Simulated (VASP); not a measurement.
# B15As16H (a cell with a defect) in VASP: a series of runs

B15As16H (a cell with a defect) is run at these levels: PBE; tasks: single point.

Everything below comes from runs of VASP 6.6.1. Logs are shortened: lines on timing, memory, paths and dates and some standing lists are left out, and cuts for length are marked.

## (1) The cell of the first run

The cell holds a defect, 32 atoms: a = 8.330 Å, b = 8.330 Å, c = 8.330 Å, α = 109.47°, β = 109.47°, γ = 109.47°.

## (2) Single point, PBE

File INCAR:

```
ALGO = Normal
EDIFF = 1E-6
ENCUT = 420
GGA = PE
GGA_COMPAT = False
ISIF = 2
ISMEAR = -1
LASPH = True
LCHARG = True
LELF = True
LREAL = Auto
LVHAR = True
LWAVE = False
NBANDS = 85
NELECT = 128.0
NELM = 120
PREC = Accurate
SIGMA = 0.01
```

File KPOINTS:

```
k-points
0
Gamma
  1 1 1
```

File POSCAR:

```
B15As16H
1.0
   -4.8093417967      4.8093417967     -4.8093417967
    4.8093417967      4.8093417967      4.8093417967
    4.8093417967     -4.8093417967     -4.8093417967
B As H
15 16 1
Direct
    0.0020013947     -0.0000638871      0.7510161587
   -0.0040069772      0.2470842067      0.4983448298
    0.0021539371      0.4997255301      0.2513980660
    0.0028031225      0.7462651101     -0.0023729451
    0.2493766855     -0.0056729881      0.4985852704
    0.2487645516      0.2468054315      0.2452323040
    0.2549692262      0.5002764110      0.0054714212
    0.2553728330      0.7544970496      0.7518717933
    0.5018602631      0.0002699085      0.2515008137
    0.5024399427      0.2531494591      0.0056269567
    0.5023333537      0.7543516128      0.5044865016
    0.7482551017      0.0008195630     -0.0022433357
    0.7564255480      0.2531724947      0.7517160590
    0.7563963780      0.5004102754      0.5044438001
    0.7482850966      0.7461097298      0.2520338107
   -0.0010695922     -0.0030514937     -0.0027578828
    0.0034170351      0.2498481442      0.7531554122
    0.0036421297      0.5020701026      0.5014055970
   -0.0007606542      0.7461966326      0.2485267979
    0.2520422425      0.0015506583      0.7533160197
    0.2315799912      0.2296706622      0.4809313872
    0.2520593066      0.5018472449      0.2527806844
    0.2536208043      0.7503192566      0.0016827063
    0.5040712322      0.0014908794      0.5013352712
    0.5038492441      0.2501078062      0.2528588782
    0.5012093153      0.4992141519     -0.0033650062
    0.5013519016      0.7453832385      0.7506509509
    0.7480332980     -0.0030761387      0.2484524144
    0.7523284319      0.2515086060      0.0015934593
    0.7474490949      0.4992900876      0.7506502051
    0.7521769480      0.7502134987      0.5027786723
    0.4130136688      0.4118551036      0.6614966005
```

Potentials or basis: VASP PAW PBE potentials, release 64 (B, As, H).

On the command line:

```console
> cat potpaw_PBE.64/B/POTCAR potpaw_PBE.64/As/POTCAR potpaw_PBE.64/H/POTCAR > POTCAR
> mpirun -np 1 vasp_gam > vasp.out
```

OUTCAR:

```text
EDIFF = 1E-6
   ENCUT = 420
   GGA = PE
   ISIF = 2
   ISMEAR = -1
   LASPH = True
   LREAL = Auto
   NELECT = 128.0
   NELM = 120
   PREC = Accurate

 ion  position               nearest neighbor table
   1  0.002  1.000  0.751-  16 2.07  17 2.07  20 2.07  31 2.08
   2  0.996  0.247  0.498-  21 2.06  28 2.08  17 2.09  18 2.09
   3  0.002  0.500  0.251-  19 2.07  18 2.07  22 2.07  29 2.08
   4  0.003  0.746  0.998-  23 2.07  30 2.08  16 2.10  19 2.10
   5  0.249  0.994  0.499-  21 2.06  19 2.08  24 2.09  20 2.10
   6  0.249  0.247  0.245-  21 2.06  16 2.08  22 2.10  25 2.10
[... 17 lines left out ...]
  24  0.504  0.001  0.501-  11 2.06   9 2.07   5 2.09  13 2.09
  25  0.504  0.250  0.253-  10 2.06   9 2.07  14 2.09   6 2.10
  26  0.501  0.499  0.997-  10 2.08   7 2.08  15 2.08
  27  0.501  0.745  0.751-   8 2.08  11 2.08  12 2.08
  28  0.748  0.997  0.248-   9 2.07   2 2.08  12 2.10  15 2.10
  29  0.752  0.252  0.002-  12 2.07   3 2.08  10 2.10  13 2.10
  30  0.747  0.499  0.751-  13 2.08  14 2.08   4 2.08
  31  0.752  0.750  0.503-  15 2.07   1 2.08  14 2.10  11 2.10
  32  0.413  0.412  0.661-  21 1.51

  LATTYP: Found a body centered cubic cell.
 ALAT       =     9.6186835934

  Lattice vectors:

 A1 = (  -4.8093417967,   4.8093417967,  -4.8093417967)
 A2 = (   4.8093417967,   4.8093417967,   4.8093417967)
 A3 = (   4.8093417967,  -4.8093417967,  -4.8093417967)

Analysis of symmetry for initial positions (statically):
=====================================================================
 Subroutine PRICEL returns:
 Original cell was already a primitive cell.

 Routine SETGRP: Setting up the symmetry group for a
 body centered cubic supercell.

 Subroutine GETGRP returns: Found  1 space group operations
 (whereof  1 operations were pure point group operations)
 out of a pool of 48 trial point group operations.

The static configuration has the point symmetry C_1 .

Analysis of symmetry for dynamics (positions and initial velocities):
=====================================================================
 Subroutine PRICEL returns:
 Original cell was already a primitive cell.

 Routine SETGRP: Setting up the symmetry group for a
 body centered cubic supercell.

 Subroutine GETGRP returns: Found  1 space group operations
 (whereof  1 operations were pure point group operations)
 out of a pool of 48 trial point group operations.

The dynamic configuration has the point symmetry C_1 .

 Subroutine INISYM returns: Found  1 space group operations
 (whereof  1 operations are pure point group operations),
 and found     1 'primitive' translations

----------------------------------------------------------------------------------------

                                     Primitive cell

  volume of cell :     444.9558

  direct lattice vectors                    reciprocal lattice vectors
    -4.809341797  4.809341797 -4.809341797     0.000000000  0.103964330 -0.103964330
     4.809341797  4.809341797  4.809341797     0.103964330  0.103964330  0.000000000
     4.809341797 -4.809341797 -4.809341797     0.103964330  0.000000000 -0.103964330

  length of vectors
     8.330024343  8.330024343  8.330024343     0.147027766  0.147027766  0.147027766

  position of ions in fractional coordinates (direct lattice)
     0.002001395  0.999936113  0.751016159
     0.995993023  0.247084207  0.498344830
     0.002153937  0.499725530  0.251398066
     0.002803122  0.746265110  0.997627055
     0.249376686  0.994327012  0.498585270
     0.248764552  0.246805432  0.245232304
[... 24 lines left out ...]
     0.752176948  0.750213499  0.502778672
     0.413013669  0.411855104  0.661496601

  ion indices of the primitive-cell ions
   primitive index   ion index
                 1           1
                 2           2
                 3           3
                 4           4
                 5           5
                 6           6
[... 24 lines left out ...]
                31          31
                32          32

----------------------------------------------------------------------------------------

 KPOINTS: k-points

Automatic generation of k-mesh.
 Grid dimensions read from file:
 generate k-points for:    1    1    1

 Generating k-lattice:

  Cartesian coordinates                     Fractional coordinates (reciprocal lattice)
     0.000000000  0.103964330 -0.103964330     1.000000000  0.000000000  0.000000000
     0.103964330  0.103964330  0.000000000     0.000000000  1.000000000  0.000000000
     0.103964330  0.000000000 -0.103964330     0.000000000  0.000000000  1.000000000

  Length of vectors
     0.147027766  0.147027766  0.147027766

  Shift w.r.t. Gamma in fractional coordinates (k-lattice)
     0.000000000  0.000000000  0.000000000

 Subroutine IBZKPT returns following result:
 ===========================================

 Found      1 irreducible k-points:

 Following reciprocal coordinates:
            Coordinates               Weight
  0.000000  0.000000  0.000000      1.000000
   k-points           NKPTS =      1   k-points in BZ     NKDIM =      1   number of bands    NBANDS=     85
   number of dos      NEDOS =    301   number of ions     NIONS =     32
   total plane-waves  NPLWV = 175616
   dimension x,y,z NGX =    56 NGY =   56 NGZ =   56
   dimension x,y,z NGXF=   112 NGYF=  112 NGZF=  112
   ions per type =              15  16   1
   NGX,Y,Z   is equivalent  to a cutoff of  11.18, 11.18, 11.18 a.u.
   NGXF,Y,Z  is equivalent  to a cutoff of  22.35, 22.35, 22.35 a.u.
 SYSTEM =  unknown system
   PREC   = accura    normal or accurate (medium, high low for compatibility)
   ISTART =      0    job   : 0-new  1-cont  2-samecut
   ICHARG =      2    charge: 1-file 2-atom 10-const
   ISPIN  =      1    spin polarized calculation?
   LNONCOLLINEAR =      F non collinear calculations
   LSORBIT =      F    spin-orbit coupling
   LASPH  =      T    aspherical Exc in radial PAW
   ENCUT  =  420.0 eV  30.87 Ry    5.56 a.u.  13.92 13.92 13.92*2*pi/ulx,y,z
   NELM   =    120;   NELMIN=  2; NELMDL= -5     # of ELM steps
   EDIFF  = 0.1E-05   stopping-criterion for ELM
   LREAL  =      T    real-space projection
   EDIFFG = 0.1E-04   stopping-criterion for IOM
   NSW    =      0    number of steps for IOM
   IBRION =     -1    ionic relax: 0-MD 1-quasi-New 2-CG
   NFREE  =      0    steps in history (QN), initial steepest desc. (CG)
   ISIF   =      2    stress and relaxation
   ISYM   =      2    0-nonsym 1-usesym 2-fastsym
   POTIM  = 0.5000    time-step for ionic-motion
   TEBEG  =    0.0;   TEEND  =   0.0 temperature during run
   PSTRESS=    0.0 pullay stress
   NELECT =     128.0000    total number of electrons
   NUPDOWN=      -1.0000    fix difference up-down
   EMIN   =  10.00;   EMAX   =-10.00  energy-range for DOS
   EFERMI =   0.00;   METHOD = LEGACY
   ISMEAR =    -1;   SIGMA  =   0.01  broadening in eV -4-tet -1-fermi 0-gaus
   EFERMI_NEDOS =   21; number of points for ismear=-14 and -15
   IALGO  =     38    algorithm
   IMIX   =      4    mixing-type and parameters
     AMIX     =   0.40;   BMIX     =  1.00
     AMIX_MAG =   1.60;   BMIX_MAG =  1.00
  volume/ion in A,a.u.               =      13.90        93.83
  Fermi-wavevector in a.u.,A,eV,Ry     =   1.080702  2.042230 15.890465  1.167916
  Thomas-Fermi vector in A             =   2.216699
   LORBIT       =      0    0 simple, 1 ext, 2 COOP (PROOUT), +10 PAW based schemes
   GGA     = PE    functional components
   LHFCALC =     F    Hartree Fock is set to
   AEXX    =    0.0000 exact exchange contribution
   IVDW    =     0    specifies the selected vdW correction
   LEPSILON=     F    determine dielectric tensor
   LRPA    =     F    only Hartree local field effects (RPA)
 non-spin polarized calculation
  energy-cutoff  :      420.00
  volume of cell :      444.96
 maximum number of plane-waves:      4343
 NGX is ok and might be reduce to    54

 number of electron     127.9999999 magnetization

 Free energy of the ion-electron system (eV)
  ---------------------------------------------------
  ext. energy  EPLUGINS =         0.00000000
  ---------------------------------------------------
  free energy    TOTEN  =      -159.54170927 eV

  energy without entropy =     -159.54170927  energy(sigma->0) =     -159.54170927

 E-fermi :   6.8637     XC(G=0): -10.4761

 val. band max:        6.5644205620   @ k =   0.0000   0.0000   0.0000
 cond. band min:       7.2049270175   @ k =   0.0000   0.0000   0.0000
 fundamental gap:      0.6405064555
 Fermi energy:         6.8636906108

 k-point     1 :       0.0000    0.0000    0.0000
  band No.  band energies     occupation
      1      -9.4641      2.00000
      2      -7.3333      2.00000
      3      -7.1973      2.00000
      4      -7.1953      2.00000
      5      -7.1192      2.00000
      6      -7.1188      2.00000
[... 68 lines left out ...]
     75       9.0771      0.00000
     76       9.1060      0.00000
 [bands above 76 left out]

------------------------ aborting loop because EDIFF is reached ----------------------------------------

  FORCE on cell =-STRESS in cart. coord.  units (eV):
  Direction    XX          YY          ZZ          XY          YZ          ZX
  --------------------------------------------------------------------------------------
  -------------------------------------------------------------------------------------
  Total       29.8249194     29.7929592     29.8818796     -0.9156750      0.8904160      0.8840788
  in kB      107.3922498    107.2771690    107.5973495     -3.2971218      3.2061705      3.1833519
  external PRESSURE =     107.4222561 kB  Pullay stress =       0.0000000 kB

 VOLUME and BASIS-vectors are now :
 -----------------------------------------------------------------------------
  energy-cutoff  :      420.00
  volume of cell :      444.96
      direct lattice vectors                 reciprocal lattice vectors
    -4.809341797  4.809341797 -4.809341797     0.000000000  0.103964330 -0.103964330
     4.809341797  4.809341797  4.809341797     0.103964330  0.103964330  0.000000000
     4.809341797 -4.809341797 -4.809341797     0.103964330  0.000000000 -0.103964330

 POSITION                                       TOTAL-FORCE (eV/Angst)
 -----------------------------------------------------------------------------------
      8.41130      1.20677      1.18752        -0.092336      0.122160      0.097002
     -1.20505      3.58167     -5.99847        -0.012549      0.077710     -0.091931
      3.60205      1.20465      1.18393        -0.084489     -0.084657     -0.115512
      8.37349     -1.19540     -1.22237         0.108005      0.068599     -0.068497
      5.98059      3.58353      1.18485         0.080874      0.067385      0.014888
      1.16998      1.20396     -1.18883         0.080394      0.007014     -0.085334
[... 24 lines left out ...]
      2.40859      4.80747     -2.42748         0.087611      0.019567     -0.100560
      3.17579      0.78571     -3.18694        -0.053580     -0.055437      0.055097
 -----------------------------------------------------------------------------------
    total drift:                               -0.003764      0.001539      0.011948

  FREE ENERGIE OF THE ION-ELECTRON SYSTEM (eV)
  ---------------------------------------------------
  free  energy   TOTEN  =      -159.5417092716 eV

  energy  without entropy=     -159.5417092716  energy(sigma->0) =     -159.54170927
```

Wall time 66 s (1 thread of Intel Xeon 8259CL, shared host); peak memory 0.4 GiB.

Results:

| Quantity | Value |
| --- | --- |
| Free energy | -159.5417 eV |
| Largest force | 0.262 eV/Å |

Forces in eV/Å, atoms in the order of the input:
```
B   -0.092  0.122  0.097
B   -0.013  0.078 -0.092
B   -0.084 -0.085 -0.116
B    0.108  0.069 -0.068
B    0.081  0.067  0.015
B    0.080  0.007 -0.085
B    0.133  0.005  0.158
B    0.124 -0.187  0.003
B    0.106 -0.103  0.090
B   -0.164 -0.006 -0.131
B   -0.188  0.128 -0.010
B    0.053  0.070 -0.109
B    0.001 -0.184 -0.132
B    0.013  0.123  0.177
B    0.076  0.104 -0.065
As  -0.064 -0.137  0.063
As  -0.060 -0.030 -0.091
As  -0.069  0.083  0.046
As  -0.073 -0.065  0.131
As   0.085 -0.033  0.063
As   0.148  0.158 -0.148
As   0.095 -0.072  0.051
As   0.022  0.091 -0.086
As  -0.023  0.095  0.076
As  -0.053 -0.066 -0.098
As  -0.112 -0.030  0.104
As  -0.100 -0.103  0.035
As  -0.125 -0.056  0.076
As   0.103  0.097 -0.015
As  -0.043 -0.106  0.106
As   0.088  0.020 -0.101
H   -0.054 -0.055  0.055
```

Caveat: the k points lie up to 0.92 Å⁻¹ apart, too coarse for converged energies, forces and pressures; the cell carries a net charge on a neutralising background, which shifts energy and pressure; the cell is charged against a uniform background, so pressure and absolute levels hang on convention.

## (3) Single point, PBE

File INCAR:

```
ALGO     = Normal         # electronic algorithm
EDIFF    = 1E-6           # SCF threshold, eV
ENCUT    = 420            # plane-wave cutoff, eV
GGA      = PE             # functional
GGA_COMPAT= F            
ISIF     = 2              # what is computed and relaxed
ISMEAR   = -1             # smearing method
LASPH    = T              # aspherical terms in the spheres
LCHARG   = F              # write CHGCAR
LREAL    = Auto         
LWAVE    = F              # write WAVECAR
NBANDS   = 85             # bands
NELM     = 120            # most SCF steps
PREC     = Accurate       # precision mode
SIGMA    = 0.01           # smearing width, eV
```

KPOINTS is that of step 2.

File POSCAR:

```
B15As16H
1.0
   -4.8093417967      4.8093417967     -4.8093417967
    4.8093417967      4.8093417967      4.8093417967
    4.8093417967     -4.8093417967     -4.8093417967
B As H
15 16 1
Direct
    0.0024128651      0.0015389975      0.7508550075
   -0.0048382377      0.2490444853      0.4983304957
    0.0011593558      0.5018553695      0.2517662174
    0.0042318963      0.7526416167      0.0022516800
    0.2489570137     -0.0044718439      0.4981518782
    0.2480598042      0.2486246099      0.2438115608
    0.2546237842      0.5033584867      0.0047762236
    0.2513663878      0.7510040078      0.7521281965
    0.5016030632      0.0027044705      0.2507436736
    0.5027221952      0.2518679953     -0.0008133031
    0.5028379566      0.7562900494      0.5044490797
    0.7524058052      0.0044318675      0.0015524069
    0.7564044554      0.2547124275      0.7524545514
    0.7496610965      0.5028866210      0.5013383088
    0.7527083595      0.7533517792      0.2538532391
    0.0001439119      0.0007466334     -0.0022441234
    0.0053071867      0.2518373972      0.7522839004
    0.0021336410      0.5026552951      0.5025989119
    0.0010985671      0.7493011604      0.2502271112
    0.2527138892      0.0024715886      0.7515056458
    0.2280549143      0.2283784284      0.4772233163
    0.2518929032      0.5033001768      0.2547450192
    0.2538325560      0.7529166609      0.0024978187
    0.5030303469      0.0054553193      0.5013098483
    0.5020680034      0.2531992027      0.2516930763
    0.5056440764      0.5066537706      0.0102789538
    0.5055259731      0.7594671501      0.7548569379
    0.7489094457      0.0011223148      0.2502406362
    0.7532463901      0.2540419760      0.0018506072
    0.7599920242      0.5047082570      0.7563153606
    0.7522410107      0.7534137137      0.5036570311
    0.4083936734      0.4085645923      0.6551926209
```

Potentials or basis: VASP PAW PBE potentials, release 64 (B, As, H).

On the command line:

```console
> cat potpaw_PBE.64/B/POTCAR potpaw_PBE.64/As/POTCAR potpaw_PBE.64/H/POTCAR > POTCAR
> mpirun -np 1 vasp_gam > vasp.out
```

Run time: 86 s. Hardware: 1 thread of Intel Xeon 8259CL, shared host; peak memory 0.4 GiB.

Results (log left out):

```yaml
Free_energy: -172.5941 eV
Pressure: 3.0 GPa
Largest_force: 0.469 eV/Å
```

Forces in eV/Å, atoms in the order of the input:
```
B   -0.131 -0.022  0.101
B    0.013 -0.001  0.043
B   -0.093 -0.106  0.104
B   -0.170  0.038  0.077
B   -0.024  0.001  0.007
B   -0.033  0.044  0.045
B   -0.046 -0.047  0.343
B    0.020  0.097  0.092
B   -0.084 -0.071  0.140
B    0.083 -0.031  0.002
B   -0.370 -0.009  0.116
B    0.024 -0.048  0.165
B   -0.110 -0.310  0.028
B   -0.069  0.030 -0.036
B   -0.076 -0.166 -0.002
As  -0.052 -0.158 -0.040
As   0.128  0.153 -0.161
As   0.002  0.074 -0.056
As   0.042 -0.073  0.080
As   0.107  0.014 -0.011
As   0.274  0.242 -0.294
As   0.141  0.118 -0.200
As   0.092  0.070 -0.203
As   0.185  0.132 -0.136
As   0.047 -0.011 -0.097
As  -0.260  0.198  0.069
As  -0.091 -0.294 -0.251
As  -0.103  0.014  0.036
As   0.095  0.168 -0.104
As   0.241 -0.107  0.260
As   0.191  0.038 -0.100
H    0.027  0.024 -0.017
```

Stress tensor (GPa, compression positive):
```
 3.07  0.86 -0.56
 0.86  2.72 -0.75
-0.56 -0.75  3.20
```

Levels at points of the mesh, in eV from the Fermi level:
```tsv
k point	band 60	band 61	band 62	band 63	band 64	band 65	band 66	band 67
(0.00, 0.00, 0.00)	-1.61	-1.61	-0.70	0.00	0.00	0.76	0.77	0.78
```

Caveat: the k points lie up to 0.92 Å⁻¹ apart, too coarse for converged energies, forces and pressures.

(Continued in part 2 of 2.)
